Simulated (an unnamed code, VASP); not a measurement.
N: VASP beside the unnamed code

File INCAR:

```
SYSTEM = N
ALGO = Normal
EDIFF = 1E-7
ENCUT = 520
GGA = PS
ISIF = 2
ISMEAR = -1
LASPH = .TRUE.
LCHARG = .FALSE.
LREAL = .FALSE.
LWAVE = .FALSE.
NBANDS = 18
NELM = 60
PREC = Accurate
SIGMA = 0.05
```

KPOINTS

```
k-points
0
G
  4 4 2
  0 0 0
```

POSCAR

```
N
1.0
    4.1672328106      0.0000000000      0.0000000000
   -2.0836164053      3.6089294775      0.0000000000
    0.0000000000      0.0000000000      7.0060035100
N
4
Direct
    0.6666666667      0.3333333333      0.6710699600
    0.6666666667      0.3333333333      0.8289300400
    0.3333333333      0.6666666667      0.1710699600
    0.3333333333      0.6666666667      0.3289300400
```

Contents of input.yaml:

```yaml
crystal:
  lattice:
    - [4.1672328106, 0.0, 0.0]
    - [-2.0836164053, 3.6089294775, 0.0]
    - [0.0, 0.0, 7.00600351]
  atoms:
    - { symbol: "N", position: [0.6666666667, 0.3333333333, 0.67106996] }
    - { symbol: "N", position: [0.6666666667, 0.3333333333, 0.82893004] }
    - { symbol: "N", position: [0.3333333333, 0.6666666667, 0.17106996] }
    - { symbol: "N", position: [0.3333333333, 0.6666666667, 0.32893004] }
hamiltonian:
  xc: pbesol
  pseudopotentials: { kind: paw }
kpoints:
  mp_grid: { grid: [4, 4, 2] }
  band_path:
    path:
      - [[0.0, 0.0, 0.0], [0.5, 0.0, 0.0], [0.3333333333, 0.3333333333, 0.0], [0.0, 0.0, 0.0], [0.0, 0.0, 0.5], [0.5, 0.0, 0.5], [0.3333333333, 0.3333333333, 0.5], [0.0, 0.0, 0.5]]
      - [[0.5, 0.0, 0.5], [0.5, 0.0, 0.0]]
      - [[0.3333333333, 0.3333333333, 0.0], [0.3333333333, 0.3333333333, 0.5]]
    npoints: 14
scf:
  occupations: { method: fermi_dirac, width: 0.05 }
  n_extra_bands: 10
output:
  forces: true
  stress: true
  eigenvalues: true
  fatbands: false
```

Alike in both runs: functional PBEsol; k mesh 4 × 4 × 2; occupations fermi-dirac, width 0.05 eV; no spin polarisation.

|  | VASP | unnamed code |
| --- | --- | --- |
| version | VASP 6.6.1 | unnamed code |
| potentials or method | VASP PAW PBE potentials, release 64 (N) | unnamed-code PAW |
| plane-wave cutoff (eV) | 520 | 420 |
| valence electrons in the cell | 20 | 20 |
| task | single point | band structure |

VASP gave:

```
gap on the k mesh at the Fermi level (eV)                     : 7.06
least direct gap on the mesh (eV)                             : 7.28
pressure (GPa)                                                : 1.0
traceless stress, the component that is largest in VASP (GPa) : 1.97
rms of the force components (eV/Å)                            : 0.515
```

Which values does the unnamed code return?

gap on the k mesh at the Fermi level (eV): 7.11; least direct gap on the mesh (eV): 7.33; pressure (GPa): -0.8; traceless stress, the component that is largest in VASP (GPa): -1.84; rms of the force components (eV/Å): 0.482.

VASP's potentials were made for PBE, not for PBEsol. Atom by atom the forces differ by 0.997 eV/Å (rms over components). With one functional, cell and mesh, what is left measures potentials, basis and numerics.

The k mesh is coarse, so the values compare programs but aren't converged. Noted on VASP's run: the standard files for N, O and F lose accuracy on very short bonds. Noted on the unnamed code's run: the k mesh misses the band edges, so the gap on the mesh is wider than the one along the path.

Cost of the runs:

|  | VASP | unnamed code |
| --- | --- | --- |
| wall time | not given | 3.1 s |
| run on | 1 core | 2 threads |
| processor | Intel Xeon Platinum 8259CL (Skylake/Cascade Lake) | Arm Neoverse V1 |
| launch command | `mpirun -np 1 vasp_std > vasp.out` | `dft run input.yaml --threads 2 --pin off --max-ram 5632MiB --backend cpu --events-out ev --progress --plain --runs-dir out` |

Each run was timed once on a shared host, so it is rough. A time includes anything else that the run computed. The unnamed code was a development build.
